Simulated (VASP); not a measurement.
# Cu (Fm-3m) in VASP: further runs

Runs on Cu. Level: PBEsol. Tasks: single point, relaxation of cell and atoms.

All numbers are computed with VASP 6.6.1; they aren't measurements. Logs are shortened: lines on timing, memory, paths and dates and some standing lists are left out, and cuts for length are marked.

## (1) The cell of the first run

The structure is cubic, space group Fm-3m (No. 225). Conventional cell: a = 3.563 Å, b = 3.563 Å, c = 3.563 Å, α = 90.00°, β = 90.00°, γ = 90.00°. Cu (site symmetry m-3m) has 12 Cu at 2.52 Å within 3.3 Å.

## (2) Single point, PBEsol

INCAR

```
ALGO = Normal
EDIFF = 1E-6
ENCUT = 600
GGA = PS
GGA_COMPAT = F
ISIF = 2
ISMEAR = -1
LASPH = T
LCHARG = F
LREAL = F
LWAVE = F
NBANDS = 12
NELM = 120
PREC = Accurate
SIGMA = 0.05
```

KPOINTS

```
k-points
0
Gamma
  22 22 22
```

POSCAR

```
Cu
1.0
    0.0000000000      1.7817407490      1.7817407490
    1.7817407490      0.0000000000      1.7817407490
    1.7817407490      1.7817407490      0.0000000000
Cu
1
Direct
    0.0000000000      0.0000000000      0.0000000000
```

Potentials or basis: VASP PAW PBE potentials, release 64 (Cu).

The run is started by

```bash
$ cat potpaw_PBE.64/Cu/POTCAR > POTCAR
$ mpirun -np 1 vasp_std > vasp.out
```

OUTCAR:

```text
EDIFF = 1E-6
   ENCUT = 600
   GGA = PS
   ISIF = 2
   ISMEAR = -1
   LASPH = T
   LREAL = F
   NELM = 120
   PREC = Accurate

 ion  position               nearest neighbor table
   1  0.000  0.000  0.000-

  LATTYP: Found a face centered cubic cell.
 ALAT       =     3.5634814980

  Lattice vectors:

 A1 = (   0.0000000000,   1.7817407490,   1.7817407490)
 A2 = (   1.7817407490,   0.0000000000,   1.7817407490)
 A3 = (   1.7817407490,   1.7817407490,   0.0000000000)

Analysis of symmetry for initial positions (statically):
=====================================================================
 Subroutine PRICEL returns:
 Original cell was already a primitive cell.

 Routine SETGRP: Setting up the symmetry group for a
 face centered cubic supercell.

 Subroutine GETGRP returns: Found 48 space group operations
 (whereof 48 operations were pure point group operations)
 out of a pool of 48 trial point group operations.

The static configuration has the point symmetry O_h .

Analysis of symmetry for dynamics (positions and initial velocities):
=====================================================================
 Subroutine PRICEL returns:
 Original cell was already a primitive cell.

 Routine SETGRP: Setting up the symmetry group for a
 face centered cubic supercell.

 Subroutine GETGRP returns: Found 48 space group operations
 (whereof 48 operations were pure point group operations)
 out of a pool of 48 trial point group operations.

The dynamic configuration has the point symmetry O_h .

 Subroutine INISYM returns: Found 48 space group operations
 (whereof 48 operations are pure point group operations),
 and found     1 'primitive' translations

----------------------------------------------------------------------------------------

                                     Primitive cell

  volume of cell :      11.3126

  direct lattice vectors                    reciprocal lattice vectors
     0.000000000  1.781740749  1.781740749    -0.280624440  0.280624440  0.280624440
     1.781740749  0.000000000  1.781740749     0.280624440 -0.280624440  0.280624440
     1.781740749  1.781740749  0.000000000     0.280624440  0.280624440 -0.280624440

  length of vectors
     2.519761932  2.519761932  2.519761932     0.486055788  0.486055788  0.486055788

  position of ions in fractional coordinates (direct lattice)
     0.000000000  0.000000000  0.000000000

  ion indices of the primitive-cell ions
   primitive index   ion index
                 1           1

----------------------------------------------------------------------------------------

 KPOINTS: k-points

Automatic generation of k-mesh.
 Grid dimensions read from file:
 generate k-points for:   22   22   22

 Generating k-lattice:

  Cartesian coordinates                     Fractional coordinates (reciprocal lattice)
    -0.012755656  0.012755656  0.012755656     0.045454545  0.000000000  0.000000000
     0.012755656 -0.012755656  0.012755656     0.000000000  0.045454545  0.000000000
     0.012755656  0.012755656 -0.012755656     0.000000000  0.000000000  0.045454545

  Length of vectors
     0.022093445  0.022093445  0.022093445

  Shift w.r.t. Gamma in fractional coordinates (k-lattice)
     0.000000000  0.000000000  0.000000000

 Subroutine IBZKPT returns following result:
 ===========================================

 Found    328 irreducible k-points:

 Following reciprocal coordinates:
            Coordinates               Weight
  0.000000  0.000000  0.000000      1.000000
  0.045455  0.000000  0.000000      8.000000
  0.090909  0.000000  0.000000      8.000000
  0.136364  0.000000  0.000000      8.000000
  0.181818  0.000000  0.000000      8.000000
  0.227273  0.000000  0.000000      8.000000
[... 16 lines left out ...]
  0.500000  0.045455  0.000000     24.000000
 -0.454545  0.045455  0.000000     24.000000
 [... further k-points ...]
   k-points           NKPTS =    328   k-points in BZ     NKDIM =    328   number of bands    NBANDS=     12
   number of dos      NEDOS =    301   number of ions     NIONS =      1
   total plane-waves  NPLWV =   8000
   dimension x,y,z NGX =    20 NGY =   20 NGZ =   20
   dimension x,y,z NGXF=    40 NGYF=   40 NGZF=   40
   ions per type =               1
   NGX,Y,Z   is equivalent  to a cutoff of  13.20, 13.20, 13.20 a.u.
   NGXF,Y,Z  is equivalent  to a cutoff of  26.39, 26.39, 26.39 a.u.
 SYSTEM =  unknown system
   PREC   = accura    normal or accurate (medium, high low for compatibility)
   ISTART =      0    job   : 0-new  1-cont  2-samecut
   ICHARG =      2    charge: 1-file 2-atom 10-const
   ISPIN  =      1    spin polarized calculation?
   LNONCOLLINEAR =      F non collinear calculations
   LSORBIT =      F    spin-orbit coupling
   LASPH  =      T    aspherical Exc in radial PAW
   ENCUT  =  600.0 eV  44.10 Ry    6.64 a.u.   5.03  5.03  5.03*2*pi/ulx,y,z
   NELM   =    120;   NELMIN=  2; NELMDL= -5     # of ELM steps
   EDIFF  = 0.1E-05   stopping-criterion for ELM
   LREAL  =      F    real-space projection
   EDIFFG = 0.1E-04   stopping-criterion for IOM
   NSW    =      0    number of steps for IOM
   IBRION =     -1    ionic relax: 0-MD 1-quasi-New 2-CG
   NFREE  =      0    steps in history (QN), initial steepest desc. (CG)
   ISIF   =      2    stress and relaxation
   ISYM   =      2    0-nonsym 1-usesym 2-fastsym
   POTIM  = 0.5000    time-step for ionic-motion
   TEBEG  =    0.0;   TEEND  =   0.0 temperature during run
   PSTRESS=    0.0 pullay stress
   NELECT =      11.0000    total number of electrons
   NUPDOWN=      -1.0000    fix difference up-down
   EMIN   =  10.00;   EMAX   =-10.00  energy-range for DOS
   EFERMI =   0.00;   METHOD = LEGACY
   ISMEAR =    -1;   SIGMA  =   0.05  broadening in eV -4-tet -1-fermi 0-gaus
   EFERMI_NEDOS =   21; number of points for ismear=-14 and -15
   IALGO  =     38    algorithm
   IMIX   =      4    mixing-type and parameters
     AMIX     =   0.40;   BMIX     =  1.00
     AMIX_MAG =   1.60;   BMIX_MAG =  1.00
  volume/ion in A,a.u.               =      11.31        76.34
  Fermi-wavevector in a.u.,A,eV,Ry     =   1.621877  3.064903 35.789916  2.630485
  Thomas-Fermi vector in A             =   2.715581
   LORBIT       =      0    0 simple, 1 ext, 2 COOP (PROOUT), +10 PAW based schemes
   GGA     = PS    functional components
   LHFCALC =     F    Hartree Fock is set to
   AEXX    =    0.0000 exact exchange contribution
   IVDW    =     0    specifies the selected vdW correction
   LEPSILON=     F    determine dielectric tensor
   LRPA    =     F    only Hartree local field effects (RPA)
 non-spin polarized calculation
  energy-cutoff  :      600.00
  volume of cell :       11.31
 maximum number of plane-waves:       388
   NGX =  9   NGY =  9   NGZ =  9

 number of electron      11.0000013 magnetization

 Free energy of the ion-electron system (eV)
  ---------------------------------------------------
  ext. energy  EPLUGINS =         0.00000000
  ---------------------------------------------------
  free energy    TOTEN  =        -4.31071100 eV

  energy without entropy =       -4.30871483  energy(sigma->0) =       -4.30971291

 E-fermi :   7.9371     XC(G=0): -13.1610

 val. band max:        7.9009626261   @ k =   0.4545   0.2727   0.0000
 cond. band min:       7.9373193158   @ k =   0.5000   0.3182   0.1364
 fundamental gap:      0.0363566897
 Fermi energy:         7.9370724978

 k-point     1 :       0.0000    0.0000    0.0000
  band No.  band energies     occupation
      1      -1.7784      2.00000
      2       4.7832      2.00000
      3       4.7832      2.00000
      4       4.7832      2.00000
      5       5.6727      2.00000
      6       5.6727      2.00000
      7      30.8709      0.00000
      8      33.8224      0.00000
      9      33.8224      0.00000
     10      33.8224      0.00000
     11      36.3411      0.00000
     12      36.3411      0.00000

 k-point     2 :       0.0455    0.0000    0.0000
  band No.  band energies     occupation
      1      -1.7007      2.00000
      2       4.7656      2.00000
      3       4.7987      2.00000
      4       4.7987      2.00000
      5       5.6663      2.00000
      6       5.6663      2.00000
      7      30.5112      0.00000
      8      32.6578      0.00000
      9      33.5595      0.00000
     10      33.5595      0.00000
     11      36.7111      0.00000
     12      36.7111      0.00000

 k-point     3 :       0.0909    0.0000    0.0000
  band No.  band energies     occupation
      1      -1.4691      2.00000
      2       4.7163      2.00000
      3       4.8412      2.00000
      4       4.8412      2.00000
      5       5.6510      2.00000
      6       5.6510      2.00000
      7      28.9069      0.00000
      8      31.8128      0.00000
      9      33.0259      0.00000
     10      33.0259      0.00000
     11      37.5422      0.00000
     12      37.5422      0.00000
[... 286 lines left out ...]
 k-point    23 :       0.5000    0.0455    0.0000
  band No.  band energies     occupation
      1       2.6423      2.00000
      2       4.7213      2.00000
      3       4.7767      2.00000
      4       5.9205      2.00000
      5       6.2804      2.00000
      6       7.1514      2.00000
      7      11.9874      0.00000
      8      28.7734      0.00000
      9      29.9568      0.00000
     10      30.0889      0.00000
     11      34.3613      0.00000
     12      34.5345      0.00000

 k-point    24 :      -0.4545    0.0455    0.0000
  band No.  band energies     occupation
      1       2.6280      2.00000
      2       4.7282      2.00000
      3       4.7771      2.00000
      4       5.9019      2.00000
      5       6.2476      2.00000
      6       7.0555      2.00000
      7      12.1812      0.00000
      8      28.5856      0.00000
      9      30.0175      0.00000
     10      30.3972      0.00000
     11      34.0234      0.00000
     12      34.7822      0.00000

 [... further k-points ...]
[... 5 lines left out ...]
  --------------------------------------------------------------------------------------
  -------------------------------------------------------------------------------------
  Total        0.0583722      0.0583722      0.0583722     -0.0000000      0.0000000      0.0000000
  in kB        8.2670976      8.2670976      8.2670976     -0.0000000      0.0000000      0.0000000
  external PRESSURE =       8.2670976 kB  Pullay stress =       0.0000000 kB

 VOLUME and BASIS-vectors are now :
 -----------------------------------------------------------------------------
  energy-cutoff  :      600.00
  volume of cell :       11.31
      direct lattice vectors                 reciprocal lattice vectors
     0.000000000  1.781740749  1.781740749    -0.280624440  0.280624440  0.280624440
     1.781740749  0.000000000  1.781740749     0.280624440 -0.280624440  0.280624440
     1.781740749  1.781740749  0.000000000     0.280624440  0.280624440 -0.280624440

 POSITION                                       TOTAL-FORCE (eV/Angst)
 -----------------------------------------------------------------------------------
      0.00000      0.00000      0.00000        -0.000000     -0.000000      0.000000
 -----------------------------------------------------------------------------------
    total drift:                                0.000000      0.000000      0.000000

  FREE ENERGIE OF THE ION-ELECTRON SYSTEM (eV)
  ---------------------------------------------------
  free  energy   TOTEN  =        -4.3107109961 eV

  energy  without entropy=       -4.3087148302  energy(sigma->0) =       -4.30971291
```

It took 23 s on 1 thread of Intel Xeon Platinum 8488C (Sapphire Rapids), shared host; peak memory 0.17 GiB.

Results:

```yaml
Free_energy: -4.3107 eV
Pressure: 0.8 GPa
Band_gap_on_the_k_mesh: zero (an odd number of electrons rules out a gap without spin polarisation)
```

Caveat: the PAW data sets were made with another functional, which shifts forces and pressure a little.

## (3) Relaxation of cell and atoms, PBEsol

This run uses another cell than the first one, of 11.86 Å³/atom.

INCAR

```
ALGO     = Normal         # electronic algorithm
EDIFF    = 1E-7           # SCF threshold, eV
EDIFFG   = -0.02          # ionic threshold
ENCUT    = 600            # plane-wave cutoff, eV
GGA      = PS             # functional
GGA_COMPAT= False        
IBRION   = 2              # ionic algorithm
ISIF     = 3              # what is computed and relaxed
ISMEAR   = -1             # smearing method
LASPH    = True           # aspherical terms in the spheres
LCHARG   = False          # write CHGCAR
LREAL    = False          # projectors in reciprocal space
LWAVE    = False          # write WAVECAR
NELM     = 120            # most SCF steps
NELMIN   = 4            
NSW      = 80             # ionic steps
PREC     = Accurate       # precision mode
SIGMA    = 0.05           # smearing width, eV
```

KPOINTS is that of step 2.

POSCAR

```
Cu
1.0
    0.0000000000      1.8100000000      1.8100000000
    1.8100000000      0.0000000000      1.8100000000
    1.8100000000      1.8100000000      0.0000000000
Cu
1
Direct
    0.0000000000      0.0000000000      0.0000000000
```

Potentials or basis: VASP PAW PBE potentials, release 64 (Cu).

The run is started by

```bash
$ cat potpaw_PBE.64/Cu/POTCAR > POTCAR
$ mpirun -np 1 vasp_std > vasp.out
```

Wall time 45 s (1 thread of Intel Xeon Platinum 8488C (Sapphire Rapids), shared host); peak memory 0.17 GiB.

The run converged. Its results:

- Free energy: -4.3110 eV
- Relaxed volume: 11.36 Å³/atom
- Relaxed cell: a = 2.524 Å, b = 2.524 Å, c = 2.524 Å, α = 60.00°, β = 60.00°, γ = 60.00°
- Space group after relaxing (to 0.1 Å): Fm-3m (No. 225)
- Energy gained by relaxing: 10.2 meV/atom
- Ionic steps: 3
- Pressure after relaxing: 0.0 GPa
- Band gap on the k mesh: zero (an odd number of electrons rules out a gap without spin polarisation)

Step by step:
| step | energy change (eV) | largest force (eV/Å) | pressure (GPa) | volume (Å³) |
| --- | --- | --- | --- | --- |
| 1 | 0.0000 | 0.0000 | -6.28 | 11.86 |
| 2 | -0.0063 | 0.0000 | 4.45 | 11.08 |
| 3 | -0.0102 | 0.0000 | 0.00 | 11.36 |

Final structure:
```yaml
crystal:
  lattice:
    - [0.00000, 1.78447, 1.78447]
    - [1.78447, 0.00000, 1.78447]
    - [1.78447, 1.78447, 0.00000]
  atoms:
    - { symbol: Cu, position: [0.00000, 0.00000, 0.00000] }
```

Levels at points of the mesh, in eV from the Fermi level:
| k point | band 4 | band 5 | band 6 | band 7 | band 8 | band 9 |
| --- | --- | --- | --- | --- | --- | --- |
| (0.00, 0.00, 0.00) | -3.14 | -2.25 | -2.25 | 22.90 | 25.81 | 25.81 |
| (0.50, 0.00, 0.00) | -1.65 | -1.65 | -1.15 | 3.94 | 21.37 | 22.63 |
| (0.50, 0.50, 0.00) | -1.50 | -1.50 | 1.44 | 7.38 | 13.34 | 13.34 |

Caveat: the PAW data sets were made with another functional, which shifts forces and pressure a little.

The gap in the log of VASP goes by the Fermi energy; the results here count the filled bands.